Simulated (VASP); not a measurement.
BaZr2O3: single point with PBE

Crystal: BaZr2O3.

```
CELL_PARAMETERS angstrom
2.87554 -4.35920 0.00000
2.87554 4.35920 0.00000
0.00000 0.00000 5.27822
ATOMIC_POSITIONS crystal
Ba 0.50000 0.50000 0.50000
Zr 0.50000 0.50000 0.00000
Zr 0.00000 0.00000 0.50000
O 0.22207 0.77793 0.50000
O 0.77793 0.22207 0.50000
O 0.00000 0.00000 0.00000
```

The cell was generated, and may not be a known phase.

```yaml
Program: VASP 6.6.1
Task: single point
Functional: PBE
Potentials_or_basis: VASP PAW PBE potentials, release 64 (Ba_sv, Zr_sv, O)
Cutoff: 600 eV
k_mesh: 3 × 3 × 3
Occupations: gaussian, width 0.15 eV
Spin: no spin polarisation
```

```yaml
Pressure: 1.5 GPa
Largest_force: 0.376 eV/Å
Band_gap_on_the_k_mesh: zero (bands 26 and 27 overlap by 0.72 eV)
```

Forces on the atoms (eV/Å):
```
Ba   0.000  0.000  0.000
Zr   0.000  0.000  0.000
Zr   0.000  0.000  0.000
O    0.000  0.376  0.000
O    0.000 -0.376  0.000
O    0.000  0.000  0.000
```

Stress tensor (GPa, compression positive):
```
0.23 0.00 0.00
0.00 2.89 0.00
0.00 0.00 1.30
```

Levels at points of the mesh, in eV from the Fermi level:
```tsv
k point	band 23	band 24	band 25	band 26	band 27	band 28	band 29	band 30
(0.00, 0.00, 0.00)	-1.43	-1.17	-0.85	-0.70	-0.56	-0.39	0.17	0.48
```

Wall time 70 s on 1 thread of Intel Xeon 8481C (shared host), peak memory 0.27 GiB.

Caveat: the k points lie up to 0.44 Å⁻¹ apart, too coarse for converged energies and pressures of a metal; spin-orbit coupling is left out, which moves the levels of the heavy elements.
